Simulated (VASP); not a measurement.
Here is a VASP 6.6.1 calculation.

Contents of INCAR:

```
PREC     = Accurate       # precision mode
ENCUT    = 520            # plane-wave cutoff, eV
EDIFF    = 1E-6           # SCF threshold, eV
ISMEAR   = 0              # smearing method
SIGMA    = 0.15           # smearing width, eV
LREAL    = False          # projectors in reciprocal space
LASPH    = True           # aspherical terms in the spheres
NELM     = 80             # most SCF steps
ALGO     = Fast           # electronic algorithm
ISIF     = 2              # what is computed and relaxed
LWAVE    = False          # write WAVECAR
LCHARG   = False          # write CHGCAR
GGA      = PS             # functional
NBANDS   = 26             # bands
```

KPOINTS

```
Automatic mesh
0
Gamma
  12 12 12
```

The input POSCAR:

```
Sc3Al
1.0
    4.3747949981      0.0000000000      0.0000000000
    0.0000000000      4.3747949981      0.1913972812
    0.0000000000      0.1913972812      4.3747949981
Sc Al
3 1
Direct
    0.5000000000      0.0000000000      0.5000000000
    0.0000000000      0.5000000000      0.5000000000
    0.5000000000      0.5000000000      0.0000000000
    0.0000000000      0.0000000000      0.0000000000
```

Potentials or basis: VASP PAW PBE potentials, release 64 (Sc_sv, Al).

Command:

```sh
$ cat potpaw_PBE.64/Sc_sv/POTCAR potpaw_PBE.64/Al/POTCAR > POTCAR
$ mpirun -np 1 vasp_std > vasp.out
```

(1) What does it give for the band gap on the k mesh?

(2) Estimate the pressure.

## Answers

(1) zero (bands 18 and 19 overlap by 1.10 eV).

(2) 0.6 GPa.

Caveat: the cell differs from its parent crystal (strain +0.0875 x Voigt [0, 0, 0, 1, 0, 0]); the PAW data sets were made with another functional, which shifts forces and pressure a little.

Time and hardware: the PBEsol single point behind this (4 atoms in its input) needed 20 min (wall time) on one MPI rank of Intel Xeon 8259CL. The host was shared, so the time is rough.
